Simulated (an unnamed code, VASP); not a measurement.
# Two plane-wave programs on Zr2S3

```xyz
5
Lattice="4.6023 -1.7281 0.0014 4.6023 1.7281 0.0014 -2.5287 0.0000 6.1942" Properties=species:S:1:pos:R:3 pbc="T T T"
Zr    1.8730    0.0000    3.0409
Zr   -0.7481    0.0000    5.4686
S     1.9475    0.0000    5.5808
S     4.4523    0.0000    3.5406
S     6.9659    0.0000    1.2243
```

Alike in both runs: task single point; functional PBE; k mesh 12 × 12 × 6; occupations gaussian, width 0.1 eV; no spin polarisation.

|  | VASP | unnamed code |
| --- | --- | --- |
| version | VASP 6.6.1 | unnamed code |
| potentials or method | VASP PAW PBE potentials, release 64 (Zr_sv, S), cutoff 520 eV | scalar-relativistic, plane waves, PAW |
| valence electrons in the cell | 42 | 42 |

|  | VASP | unnamed code | unnamed code less VASP |
| --- | --- | --- | --- |
| gap on the k mesh at the Fermi level (eV) | none | none | - |
| pressure (GPa) | 0.0 | 0.0 | +0.02 |
| rms of the force components (eV/Å) | 0.004 | 0.001 | -0.0023 |

Atom by atom the forces differ by 0.004 eV/Å (rms over components). A gap of «none» marks a metal or a gap that the smearing closes.

How long it took:

|  | VASP | unnamed code |
| --- | --- | --- |
| wall time | not given | 278 s |
| run on | 1 core | 1 thread |
| processor | Intel Xeon Platinum 8488C (Sapphire Rapids) | not recorded |
| launch command | `mpirun -np 1 vasp_std > vasp.out` | `dft run input.yaml --threads 1 --pin off --max-ram 2560MiB --backend cpu --events-out ev --progress --plain --runs-dir out` |

Each run was timed once on a host shared with other jobs, which can slow it. A time includes anything else that the run computed. The unnamed code was a development build.
